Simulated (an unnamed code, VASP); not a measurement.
LaYb2Al2 in VASP and in the unnamed code

File INCAR:

```
PREC = Accurate
ENCUT = 690
EDIFF = 1E-7
ISMEAR = -5
SIGMA = 0.1
LREAL = False
LASPH = True
NELM = 300
ALGO = Normal
ISIF = 3
LWAVE = False
LCHARG = False
GGA = PE
IBRION = 2
NSW = 60
EDIFFG = -0.01
GGA_COMPAT = False
NELMIN = 4
LMAXMIX = 6
AMIX = 0.1
BMIX = 1E-4
AMIX_MAG = 0.4
BMIX_MAG = 1E-4
KPAR = 4
```

The input KPOINTS:

```
Automatic mesh
0
Gamma
  4 4 4
```

Contents of POSCAR:

```
LaYb2Al2
1.0
    0.0000000000      4.6213780000      0.0000000000
    4.6213780000      0.0000000000      0.0000000000
    2.3106890000      2.3106890000     -5.9301580000
Al La Yb
2 1 2
Direct
    0.7500000000      0.2500000000      0.5000000000
    0.2500000000      0.7500000000      0.5000000000
    0.0000000000      0.0000000000      0.0000000000
    0.3780000000      0.3780000000      0.2440000000
    0.6220000000      0.6220000000      0.7560000000
```

Input for the unnamed code:

```yaml
crystal:
  lattice:
    - [0.0, 4.621378, 0.0]
    - [4.621378, 0.0, 0.0]
    - [2.310689, 2.310689, -5.930158]
  atoms:
    - { symbol: Al, position: [0.75, 0.25, 0.5] }
    - { symbol: Al, position: [0.25, 0.75, 0.5] }
    - { symbol: La, position: [0.0, 0.0, 0.0] }
    - { symbol: Yb, position: [0.378, 0.378, 0.244] }
    - { symbol: Yb, position: [0.622, 0.622, 0.756] }
  symmetry: { tolerance: 0.0003 }
kpoints:
  mp_grid: { grid: [4, 4, 4], shift: [0, 0, 0] }
magnetization:
  spin_polarized: false
scf:
  occupations: { method: tetrahedron }
hamiltonian:
  pseudopotentials: { kind: paw }
  xc: pbe
basis:
  ecutwfc: 420
output:
  forces: true
  stress: true
  eigenvalues: true
relax:
  max_steps: 40
  cell: {}
```

Alike in both runs: task relaxation of cell and atoms; functional PBE; k mesh 4 × 4 × 4; occupations tetrahedron; no spin polarisation.

```csv
,VASP,unnamed code
version,VASP 6.6.1,unnamed code
potentials or method,"VASP PAW PBE potentials, release 64 (Al, La, Yb)",PAW plane waves
plane-wave cutoff (eV),690,420
valence electrons in the cell,65,65
```

```csv
,VASP,unnamed code,unnamed code less VASP
"gap on the k mesh at the Fermi level, each at its own relaxed structure (eV)",none,none,-
relaxed volume (Å³/atom),28.70,28.82,+0.114
relaxed length of the cell vector where the two differ most in proportion (Å),7.501,7.512,+0.0111
```

A gap of «none» marks a metal or a gap that the smearing closes. The unnamed code's warnings: band table not solved further, forces under tetrahedra, tetrahedron derivatives may miss energy slope.

The k mesh is coarse, so the values compare programs but aren't converged. Spin-orbit coupling is off throughout.

How long it took:

|  | VASP | unnamed code |
| --- | --- | --- |
| wall time | not given | 91 s |
| run on | 4 cores (one MPI rank each) | 1 thread |
| processor | AMD EPYC 7R13 (Zen 3) | Arm Neoverse V1 |
| launch command | `mpirun -np 4 vasp_std > vasp.out` | `dft run input.yaml --threads 1 --pin off --max-ram 2560MiB --backend cpu --events-out ev --progress --plain --runs-dir out` |

Each run was timed once on a host shared with other jobs, which can slow it. The unnamed code's time covers its whole relaxation, of 11 steps. The unnamed code was a development build.
